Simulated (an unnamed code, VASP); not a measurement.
# Zr2Si: VASP beside the unnamed code

File INCAR:

```
PREC = Accurate
ENCUT = 520
EDIFF = 1E-6
ISMEAR = 0
SIGMA = 0.1
LREAL = False
LASPH = True
NELM = 150
ALGO = Normal
ISIF = 2
LWAVE = False
LCHARG = True
ISPIN = 2
MAGMOM = 1 1 0
LORBIT = 11
LMAXMIX = 4
GGA = PE
LELF = True
LVHAR = True
NBANDS = 25
```

File KPOINTS:

```
Automatic mesh
0
Gamma
  4 4 4
```

File POSCAR:

```
Zr2Si
1.0
    0.0000000000      3.2624507236      3.2624507236
    3.2624507236      0.0000000000      3.2624507236
    3.2624507236      3.2624507236      0.0000000000
Zr Si
2 1
Direct
    0.0000000000      0.0000000000      0.0000000000
    0.2500000000      0.2500000000      0.2500000000
    0.7500000000      0.7500000000      0.7500000000
```

Input for the unnamed code:

```yaml
crystal:
  lattice:
    - [0.0, 3.2624507236, 3.2624507236]
    - [3.2624507236, 0.0, 3.2624507236]
    - [3.2624507236, 3.2624507236, 0.0]
  atoms:
    - { symbol: Zr, position: [0.0, 0.0, 0.0], spin: 1.0 }
    - { symbol: Zr, position: [0.25, 0.25, 0.25], spin: 1.0 }
    - { symbol: Si, position: [0.75, 0.75, 0.75] }
basis:
  ecutwfc: 420
kpoints:
  mp_grid: { grid: [4, 4, 4] }
hamiltonian:
  xc: pbe
scf:
  occupations: { method: gaussian, width: 0.1 }
  lower_state_search: "off"
output:
  forces: true
  stress: true
  eigenvalues: true
  populations: true
magnetization:
  spin_polarized: true
```

Alike in both runs: task single point; functional PBE; k mesh 4 × 4 × 4; occupations gaussian, width 0.1 eV; collinear spin.

|  | VASP | unnamed code |
| --- | --- | --- |
| version | VASP 6.6.1 | unnamed code |
| potentials or method | VASP PAW PBE potentials, release 64 (Zr_sv, Si), cutoff 520 eV | scalar-relativistic, plane waves, PAW |
| valence electrons in the cell | 28 | 28 |

```csv
,VASP,unnamed code,unnamed code less VASP
gap on the k mesh at the Fermi level (eV),none,none,-
pressure (GPa),3.5,3.5,-0.03
net moment per atom (μB),1.06,1.06,0.000
size of the moment on the site where the two differ most (μB),1.22,1.10,-0.119
```

Site moments also hang on the region over which each program counts them. A gap of «none» marks a metal or a gap that the smearing closes.

The k mesh is coarse, so the values compare programs but aren't converged.

How long it took:

|  | VASP | unnamed code |
| --- | --- | --- |
| wall time | not given | 11 s |
| run on | 1 core | 1 thread |
| processor | Intel Xeon 8259CL | Intel Xeon Platinum 8488C (Sapphire Rapids) |
| launch command | `mpirun -np 1 vasp_std > vasp.out` | `dft run input.yaml --threads 1 --pin off --max-ram 2560MiB --backend cpu --events-out ev --progress --plain --runs-dir out` |

Each run was timed once on a host shared with other jobs, which can slow it. A time includes anything else that the run computed. The unnamed code was a development build.
